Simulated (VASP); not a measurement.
Na, 2 atoms in the cell. The structure is monoclinic, space group P2_1/m (No. 11). Conventional cell: a = 3.621 Å, b = 5.898 Å, c = 3.621 Å, α = 90.00°, β = 120.00°, γ = 90.00°. Within 4.3 Å of Na (site symmetry m) lie 12 Na at 3.25 to 4.16 Å.  This cell differs from its parent crystal: atoms displaced along a vibrational mode.

| Quantity | Value |
| --- | --- |
| Program | VASP 6.6.1 |
| Task | single point |
| Functional | LDA |
| Potentials or basis | VASP PAW LDA potentials, release 64 (Na_pv) |
| Cutoff | 520 eV |
| k mesh | 15 × 15 × 8 |
| Occupations | gaussian, width 0.15 eV |
| Spin | no spin polarisation |
| Dipole correction | no |
| Further INCAR settings | ALGO = Fast; EDIFF = 1e-07; NBANDS = 14 |

Potentials or basis: VASP PAW LDA potentials, release 64 (Na_pv).

Run with:

```sh
$ cat potpaw_LDA.64/Na_pv/POTCAR > POTCAR
$ mpirun -np 1 vasp_std > vasp.out
```

Hardware: 1 thread of Intel(R) Xeon(R) 6975P-C (Granite Rapids) (shared host).

Q: Estimate the wall time of this run.

A: Run time: 3.2 min on 1 thread of Intel(R) Xeon(R) 6975P-C (Granite Rapids), with other jobs on the host, peak memory 0.46 GiB. Counts: scf iterations 16, k points 565.
